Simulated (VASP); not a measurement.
# N (Fm-3m) in VASP: further runs, part 2 of 2

VASP 6.6.1. The steps go on from the part before.

### 3 Single point, PBE (volume scaled by 0.975)

INCAR

```
SYSTEM = N
  ALGO = Normal
  EDIFF = 1E-6
  ENCUT = 520
  GGA = PE
  ISIF = 2
  ISMEAR = -1
  LASPH = .True.
  LCHARG = .False.
  LREAL = .False.
  LWAVE = .False.
  NBANDS = 8
  NELM = 80
  PREC = Accurate
  SIGMA = 0.05
```

KPOINTS

```
k-points
0
Gamma
  20 20 20
  0 0 0
```

POSCAR

```
N
1.0
    0.0000000000      1.5473632513      1.5473632513
    1.5473632513      0.0000000000      1.5473632513
    1.5473632513      1.5473632513      0.0000000000
N
1
Direct
    0.0000000000      0.0000000000      0.0000000000
```

Potentials or basis: VASP PAW PBE potentials, release 64 (N).

Launch:

```sh
> cat potpaw_PBE.64/N/POTCAR > POTCAR
> mpirun -np 1 vasp_std > vasp.out
```

OUTCAR:

```text
SYSTEM = N
   EDIFF = 1E-6
   ENCUT = 520
   GGA = PE
   ISIF = 2
   ISMEAR = -1
   LASPH = .True.
   LREAL = .False.
   NELM = 80
   PREC = Accurate

 ion  position               nearest neighbor table
   1  0.000  0.000  0.000-

  LATTYP: Found a face centered cubic cell.
 ALAT       =     3.0947265026

  Lattice vectors:

 A1 = (   0.0000000000,   1.5473632513,   1.5473632513)
 A2 = (   1.5473632513,   0.0000000000,   1.5473632513)
 A3 = (   1.5473632513,   1.5473632513,   0.0000000000)

Analysis of symmetry for initial positions (statically):
=====================================================================
 Subroutine PRICEL returns:
 Original cell was already a primitive cell.

 Routine SETGRP: Setting up the symmetry group for a
 face centered cubic supercell.

 Subroutine GETGRP returns: Found 48 space group operations
 (whereof 48 operations were pure point group operations)
 out of a pool of 48 trial point group operations.

The static configuration has the point symmetry O_h .

Analysis of symmetry for dynamics (positions and initial velocities):
[... 157 lines left out ...]

 val. band max:        5.6508098501   @ k =  -0.1500   0.1500   0.0500
 cond. band min:       5.6666503417   @ k =  -0.4000   0.4000   0.1000
 fundamental gap:      0.0158404917
 Fermi energy:         5.6581066942

 k-point     1 :       0.0000    0.0000    0.0000
  band No.  band energies     occupation
      1     -14.6667      2.00000
      2       9.7739      0.00000
      3       9.7739      0.00000
      4       9.7739      0.00000
      5      29.5473      0.00000
      6      37.7922      0.00000
      7      37.7922      0.00000
      8      37.7922      0.00000
[... 243 lines left out ...]
 k-point    24 :      -0.3500    0.0500    0.0000
  band No.  band energies     occupation
      1      -9.9214      2.00000
      2       0.4607      2.00000
      3       8.3625      0.00000
      4       8.8478      0.00000
      5      28.7551      0.00000
      6      32.1146      0.00000
      7      35.9238      0.00000
      8      36.2103      0.00000

 [... further k-points ...]

------------------------ aborting loop because EDIFF is reached ----------------------------------------

  FORCE on cell =-STRESS in cart. coord.  units (eV):
  Direction    XX          YY          ZZ          XY          YZ          ZX
  --------------------------------------------------------------------------------------
  -------------------------------------------------------------------------------------
  Total        0.2066373      0.2066373      0.2066373      0.0000000      0.0000000     -0.0000000
  in kB       44.6799277     44.6799277     44.6799277      0.0000000      0.0000000     -0.0000000
  external PRESSURE =      44.6799277 kB  Pullay stress =       0.0000000 kB

 VOLUME and BASIS-vectors are now :
 -----------------------------------------------------------------------------
  energy-cutoff  :      520.00
  volume of cell :        7.41
      direct lattice vectors                 reciprocal lattice vectors
     0.000000000  1.547363251  1.547363251    -0.323130331  0.323130331  0.323130331
     1.547363251  0.000000000  1.547363251     0.323130331 -0.323130331  0.323130331
     1.547363251  1.547363251  0.000000000     0.323130331  0.323130331 -0.323130331

 POSITION                                       TOTAL-FORCE (eV/Angst)
 -----------------------------------------------------------------------------------
      0.00000      0.00000      0.00000         0.000000     -0.000000      0.000000
 -----------------------------------------------------------------------------------
    total drift:                                0.000000      0.000000      0.000000

  FREE ENERGIE OF THE ION-ELECTRON SYSTEM (eV)
  ---------------------------------------------------
  free  energy   TOTEN  =        -3.8389820394 eV

  energy  without entropy=       -3.8330882349  energy(sigma->0) =       -3.83603514
```

OSZICAR:

```text
N       E                     dE             d eps       ncg     rms          rms(c)
DAV:   1     0.312772108687E+00    0.31277E+00   -0.26222E+03  4568   0.541E+02
DAV:   2    -0.382005764449E+01   -0.41328E+01   -0.39325E+01  5344   0.682E+01
DAV:   3    -0.384013899761E+01   -0.20081E-01   -0.20019E-01  4608   0.407E+00
DAV:   4    -0.384014424009E+01   -0.52425E-05   -0.52430E-05  5712   0.640E-02
DAV:   5    -0.384014424124E+01   -0.11470E-08   -0.71063E-09  4744   0.552E-04    0.945E-01
DAV:   6    -0.383871431123E+01    0.14299E-02   -0.34978E-03  4488   0.423E-01    0.530E-01
DAV:   7    -0.383888464309E+01   -0.17033E-03   -0.24876E-03  4280   0.370E-01    0.114E-01
DAV:   8    -0.383898162189E+01   -0.96979E-04   -0.72926E-05  4224   0.816E-02    0.700E-03
DAV:   9    -0.383898203936E+01   -0.41747E-06   -0.46043E-07  5024   0.653E-03
   1 F= -.38389820E+01 E0= -.38360351E+01  d E =-.589380E-02
```

It took 4.7 s on 1 thread of Intel Xeon Platinum 8488C (Sapphire Rapids), shared host; peak memory 0.11 GiB.

What came out:

- Free energy: -3.8390 eV
- Pressure: 4.5 GPa

Levels at points of the mesh, in eV from the Fermi level:
| k point | band 1 | band 2 | band 3 | band 4 | band 5 |
| --- | --- | --- | --- | --- | --- |
| (0.00, 0.00, 0.00) | -20.32 | 4.12 | 4.12 | 4.12 | 23.89 |
| (0.50, 0.00, 0.00) | -13.41 | -8.31 | 2.92 | 2.92 | 22.46 |
| (0.50, 0.50, 0.00) | -10.82 | -6.83 | 0.14 | 0.14 | 15.18 |

### 4 Single point, PBE (volume scaled by 1.025)

INCAR

```
ALGO = Normal ; EDIFF = 1E-6
ENCUT = 520 ; GGA = PE
ISIF = 2 ; ISMEAR = -1
LASPH = True ; LCHARG = True
LELF = True ; LREAL = False
LVHAR = True ; LWAVE = False
NBANDS = 8 ; NELM = 80
PREC = Accurate ; SIGMA = 0.05
```

KPOINTS

```
k-points
0
Gamma
  20 20 20
```

POSCAR

```
N
1.0
    0.0000000000      1.5733742144      1.5733742144
    1.5733742144      0.0000000000      1.5733742144
    1.5733742144      1.5733742144      0.0000000000
N
1
Direct
    0.0000000000      0.0000000000      0.0000000000
```

Launch:

```sh
> cat potpaw_PBE.64/N/POTCAR > POTCAR
> mpirun -np 1 vasp_std > vasp.out
```

It took 8.9 s on 1 thread of Intel Xeon Platinum 8488C (Sapphire Rapids), shared host; peak memory 0.11 GiB.

It converged, with:

- Free energy: -3.8395 eV
- Pressure: -4.3 GPa

Levels at points of the mesh, in eV from the Fermi level:
| k point | band 1 | band 2 | band 3 | band 4 | band 5 |
| --- | --- | --- | --- | --- | --- |
| (0.00, 0.00, 0.00) | -19.70 | 3.87 | 3.87 | 3.87 | 22.69 |
| (0.50, 0.00, 0.00) | -13.25 | -7.82 | 2.74 | 2.74 | 21.78 |
| (0.50, 0.50, 0.00) | -10.86 | -6.43 | 0.14 | 0.14 | 14.99 |

### 5 Single point, PBE (volume scaled by 1.05)

INCAR

```
ALGO     = Normal         # electronic algorithm
EDIFF    = 1E-7           # SCF threshold, eV
ENCUT    = 520            # plane-wave cutoff, eV
GGA      = PE             # functional
ISIF     = 2              # what is computed and relaxed
ISMEAR   = -1             # smearing method
LASPH    = T              # aspherical terms in the spheres
LCHARG   = F              # write CHGCAR
LREAL    = F              # projectors in reciprocal space
LWAVE    = F              # write WAVECAR
NBANDS   = 8              # bands
NELM     = 60             # most SCF steps
PREC     = Accurate       # precision mode
SIGMA    = 0.05           # smearing width, eV
```

KPOINTS is that of step 4.

POSCAR

```
N
1.0
    0.0000000000      1.5860632642      1.5860632642
    1.5860632642      0.0000000000      1.5860632642
    1.5860632642      1.5860632642      0.0000000000
N
1
Direct
    0.0000000000      0.0000000000      0.0000000000
```

Launch:

```sh
> cat potpaw_PBE.64/N/POTCAR > POTCAR
> mpirun -np 1 vasp_std > vasp.out
```

It took 9.4 s on 1 thread of Intel Xeon Platinum 8488C (Sapphire Rapids), shared host; peak memory 0.12 GiB.

It converged, with:

* Free energy: -3.8325 eV
* Pressure: -8.0 GPa

Levels at points of the mesh, in eV from the Fermi level:
```tsv
k point	band 1	band 2	band 3	band 4	band 5	band 6
(0.00, 0.00, 0.00)	-19.41	3.75	3.75	3.75	22.13	31.22
(0.50, 0.00, 0.00)	-13.18	-7.60	2.66	2.66	21.46	25.83
(0.50, 0.50, 0.00)	-10.88	-6.24	0.14	0.14	14.90	18.51
```

### 6 The runs side by side

```csv
cell,gap on the mesh (eV),pressure (GPa)
"a = 2.169 Å, angles 60.0°, 1 atom",none,9.7
"a = 2.188 Å, angles 60.0°, 1 atom",none,4.5
"a = 2.225 Å, angles 60.0°, 1 atom",none,-4.3
"a = 2.243 Å, angles 60.0°, 1 atom",none,-8.0
```

Alike in all rows: task single point; level PBE; potentials or basis VASP PAW PBE potentials, release 64 (N); no spin polarisation; k mesh 20 × 20 × 20; cutoff (eV) 520; smearing fermi-dirac 0.05 eV.

Absolute energies hang on the potentials; compare differences alone.
